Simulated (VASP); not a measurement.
Al2O3, 5 atoms in the cell. Symmetry: P-6m2, No. 187, hexagonal system. The conventional cell has a = 2.643 Å, b = 2.643 Å, c = 11.121 Å, α = 90.00°, β = 90.00°, γ = 120.00°. Within 2.3 Å of Al (site symmetry 3m) lie 6 O at 1.72 to 2.26 Å. O (site symmetry 3m) has 3 Al at 1.72 Å within 2.3 Å. O (site symmetry -6m2) has 6 Al at 2.26 Å and 12 O at 2.64 to 2.91 Å within 3.0 Å.  This cell differs from its parent crystal: ratio of the length along z to the lengths across it x 1.3, volume and fractional coordinates fixed.

```yaml
Program: VASP 6.6.1
Task: single point
Functional: r2SCAN
Potentials_or_basis: VASP PAW PBE potentials, release 64 (Al, O)
Cutoff: 520 eV
k_mesh: 12 × 12 × 4
Occupations: gaussian, width 0.05 eV
Spin: no spin polarisation
Dipole_correction: no
Further_INCAR_settings: ALGO = Normal; EDIFF = 1e-06; NBANDS = 20
```

Potentials or basis: VASP PAW PBE potentials, release 64 (Al, O).

Command:

```sh
$ cat potpaw_PBE.64/Al/POTCAR potpaw_PBE.64/O/POTCAR > POTCAR
$ cp INCAR.step1 INCAR
$ mpirun -np 1 vasp_std > vasp.out
$ cp INCAR.step2 INCAR
$ mpirun -np 1 vasp_std > vasp.out
```

Hardware: 1 thread of Intel Xeon 8259CL (shared host).

Problem. Estimate the wall time of this run.

Solution. Run time: 9.1 min on 1 thread of Intel Xeon 8259CL, with other jobs on the host, peak memory 0.22 GiB. Counts: k points 57.
